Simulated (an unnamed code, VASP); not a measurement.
CoNiC6N6 in VASP and in the unnamed code

```
Co Ni C N
1.0
     0.00000    5.09450    5.09450
     5.09450    0.00000    5.09450
     5.09450    5.09450    0.00000
Co Ni C N
1 1 6 6
Direct
  0.00000 0.00000 0.00000
  0.50000 0.50000 0.50000
  0.81186 0.18814 0.18814
  0.18814 0.81186 0.18814
  0.18814 0.18814 0.81186
  0.18814 0.81186 0.81186
  0.81186 0.18814 0.81186
  0.81186 0.81186 0.18814
  0.69703 0.30297 0.30297
  0.30297 0.69703 0.30297
  0.30297 0.30297 0.69703
  0.30297 0.69703 0.69703
  0.69703 0.30297 0.69703
  0.69703 0.69703 0.30297
```

Alike in both runs: task single point; functional PBE; k mesh 4 × 4 × 4; occupations gaussian, width 0.1 eV; collinear spin.

```csv
,VASP,unnamed code
version,VASP 6.6.1,unnamed code
potentials or method,"VASP PAW PBE potentials, release 64 (Co, Ni, C, N)","scalar-relativistic, plane waves, PAW"
plane-wave cutoff (eV),520,420
valence electrons in the cell,73,89
```

|  | VASP | unnamed code | unnamed code less VASP |
| --- | --- | --- | --- |
| gap on the k mesh at the Fermi level (eV) | none | none | - |
| pressure (GPa) | -4.2 | -4.6 | -0.42 |
| rms of the force components (eV/Å) | 0.127 | 0.090 | -0.0364 |
| net moment per atom (μB) | 0.07 | 0.07 | 0.000 |
| size of the moment on the site where the two differ most (μB) | 0.03 | 0.02 | -0.013 |

Site moments also hang on the region over which each program counts them. Atom by atom the forces differ by 0.206 eV/Å (rms over components). A gap of «none» marks a metal or a gap that the smearing closes. One of these differences is far larger than is usual between the two programs; its cause wasn't traced. VASP's potentials hold 73 valence electrons a cell and the unnamed code's 89, so a difference there can come from the potentials and not from the codes.

Noted on VASP's run: the standard files for N, O and F lose accuracy on very short bonds.

Cost of the runs:

- unnamed code: 13 s of wall time on 1 thread of an AMD EPYC 9R45 (Zen 5), started by `dft run input.yaml --threads 1 --pin off --max-ram 2560MiB --backend cpu --events-out ev --progress --plain --runs-dir out`.

Each time is that of a single run on a shared host, so it is rough. A time includes anything else that the run computed. The unnamed code was a development build. These times show the scale of the cost.
